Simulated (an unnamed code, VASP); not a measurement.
Si16B: VASP beside the unnamed code

```xyz
17
Lattice="0.0000 5.4300 5.4300 5.4300 0.0000 5.4300 5.4300 5.4300 0.0000" Properties=species:S:1:pos:R:3 pbc="T T T"
Si    0.0004    0.0007   -0.0258
Si    1.3208    1.3209    1.3941
Si    2.7126    2.7117    0.0152
Si    4.1070    4.1070    1.3914
Si    2.7416   -0.0007    2.7124
Si    4.0789    1.3508    4.0661
Si    5.4319    2.6884    2.7124
Si    6.7602    4.1003    4.0435
Si   -0.0008    2.7416    2.7123
Si    1.3505    4.0791    4.0659
Si    2.6883    5.4320    2.7122
Si    4.1008    6.7598    4.0430
Si    2.7162    2.7166    5.4234
Si    4.0756    4.0757    6.7896
Si    5.4306    5.4306    5.4552
Si    6.7861    6.7863    6.7874
B     5.4237    5.4215    2.7533
```

Alike in both runs: functional PBEsol; k mesh 2 × 2 × 2; occupations fermi-dirac, width 0.02 eV; collinear spin.

The unnamed code relaxed the structure, and its values are those at the end. VASP's run is a single point on that final structure, the one shown.

```csv
,VASP,unnamed code
version,VASP 6.6.1,unnamed code
potentials or method,"VASP PAW PBE potentials, release 64 (Si, B)","scalar-relativistic, plane waves, PAW"
plane-wave cutoff (eV),520,420
valence electrons in the cell,67,67
```

```csv
,VASP,unnamed code,unnamed code less VASP
rms of the force components (eV/Å),0.012,0.012,-0.0004
net moment per atom (μB),0.00,0.00,0.000
```

VASP's potentials were made for PBE, not for PBEsol, and the unnamed code warns of the same on its side. The unnamed code's warnings: filled band counts differ across k points, seeded moment not kept.

The k mesh is coarse, so the values compare programs but aren't converged.

How long it took:

|  | VASP | unnamed code |
| --- | --- | --- |
| wall time | not given | 44 s |
| run on | 1 core | 1 thread |
| processor | AMD EPYC 9R45 (Zen 5) | Arm Neoverse V1 |
| launch command | `mpirun -np 1 vasp_std > vasp.out` | `dft run input.yaml --threads 1 --pin off --max-ram 3072MiB --backend cpu --events-out ev --progress --plain --runs-dir out` |

Each time is that of a single run on a host shared with other jobs, which can slow it. The unnamed code's time covers its whole relaxation, of 3 steps. The unnamed code was a development build. These times show the scale of the cost.
